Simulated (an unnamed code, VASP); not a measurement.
# One calculation of Pb, two programs

```
CELL_PARAMETERS angstrom
3.57219 0.00000 0.00000
-1.78610 3.09361 0.00000
0.00000 0.00000 11.47880
ATOMIC_POSITIONS crystal
Pb 0.00000 0.00000 0.00000
Pb 0.33333 0.66667 0.25000
Pb 0.00000 0.00000 0.50000
Pb 0.66667 0.33333 0.75000
```

Alike in both runs: task single point; functional PBE; k mesh 15 × 15 × 4; occupations gaussian, width 0.1 eV; no spin polarisation.

```csv
,VASP,unnamed code
version,VASP 6.6.1,unnamed code
potentials or method,"VASP PAW PBE potentials, release 64 (Pb_d)","scalar-relativistic, plane waves, PAW"
plane-wave cutoff (eV),520,420
valence electrons in the cell,56,56
```

VASP gave:

| Item | Value |
| --- | --- |
| gap on the k mesh at the Fermi level (eV) | none |
| pressure (GPa) | 0.3 |
| traceless stress, the component that is largest in VASP (GPa) | 0.64 |

What did the unnamed code give for the same quantities?

gap on the k mesh at the Fermi level (eV): none; pressure (GPa): 0.3; traceless stress, the component that is largest in VASP (GPa): 0.65.

A gap of «none» marks a metal or a gap that the smearing closes. The functional is the same, so the differences come from potentials, cutoffs and numerics.

Neither program's run includes spin-orbit coupling.

Time and hardware:

- unnamed code: 30 s of wall time on 1 thread (processor not recorded), started by `dft run input.yaml --threads 1 --pin off --max-ram 1331MiB --backend cpu --events-out ev --progress --plain --runs-dir out`.

Each time is that of a single run on a host shared with other jobs, which can slow it. A time includes anything else that the run computed. The unnamed code was a development build.
